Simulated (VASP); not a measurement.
A run of VASP 6.6.1 is set up as follows.

Contents of INCAR:

```
PREC     = Accurate       # precision mode
ENCUT    = 600            # plane-wave cutoff, eV
EDIFF    = 1E-7           # SCF threshold, eV
ISMEAR   = 0              # smearing method
SIGMA    = 0.02           # smearing width, eV
LREAL    = False          # projectors in reciprocal space
LASPH    = True           # aspherical terms in the spheres
NELM     = 100            # most SCF steps
ALGO     = Normal         # electronic algorithm
ISIF     = 3              # what is computed and relaxed
LWAVE    = False          # write WAVECAR
LCHARG   = False          # write CHGCAR
GGA      = PE             # functional
IVDW     = 12             # dispersion correction
IBRION   = 2              # ionic algorithm
NSW      = 70             # ionic steps
EDIFFG   = -0.02          # ionic threshold
```

KPOINTS

```
Automatic mesh
0
Gamma
  6 6 4
```

The input POSCAR:

```
HBr
1.0
    3.2539240000     -2.7044310000      0.0000000000
    3.2539240000      2.7044310000      0.0000000000
    0.0000000000      0.0000000000      5.4523060000
H Br
2 2
Direct
    0.9440700000      0.0559300000      0.6817120000
    0.0559300000      0.9440700000      0.1817120000
    0.7513660000      0.2486340000      0.4972880000
    0.2486340000      0.7513660000      0.9972880000
```

Potentials or basis: VASP PAW PBE potentials, release 64 (H, Br).

The run is started by

```sh
$ cat potpaw_PBE.64/H/POTCAR potpaw_PBE.64/Br/POTCAR > POTCAR
$ mpirun -np 1 vasp_std > vasp.out
```

Problem. Estimate the space group after relaxing (to 0.1 Å).

Solution. Cmc2_1 (No. 36).

Problem. What does it give for the dispersion energy per atom?

Solution. -0.111 eV.

Problem. What does it give for the relaxed cell?

Solution. a = 4.142 Å, b = 4.142 Å, c = 5.328 Å, α = 90.00°, β = 90.00°, γ = 78.93°.

Problem. Predict the relaxed volume.

Solution. 22.43 Å³/atom.

The path:
```tsv
step	energy change (eV)	largest force (eV/Å)	pressure (GPa)	volume (Å³)
1	0.0000	0.2950	0.16	95.96
2	0.0017	0.3298	-0.94	96.29
3	-0.0038	0.0464	-0.35	96.11
4	-0.0055	0.0430	-0.32	95.50
5	-0.0098	0.0355	-0.21	93.70
6	-0.0139	0.0491	0.08	90.15
7	-0.0139	0.0540	0.11	89.79
8	-0.0105	0.2488	-0.47	89.37
9	-0.0141	0.0020	0.01	89.71
```

Run time: the PBE+D3(BJ) cell relaxation behind this (4 atoms in its input) took 2.4 min of wall time on one MPI rank of Intel Xeon 6975P-C (Granite Rapids). The host was shared with other jobs.
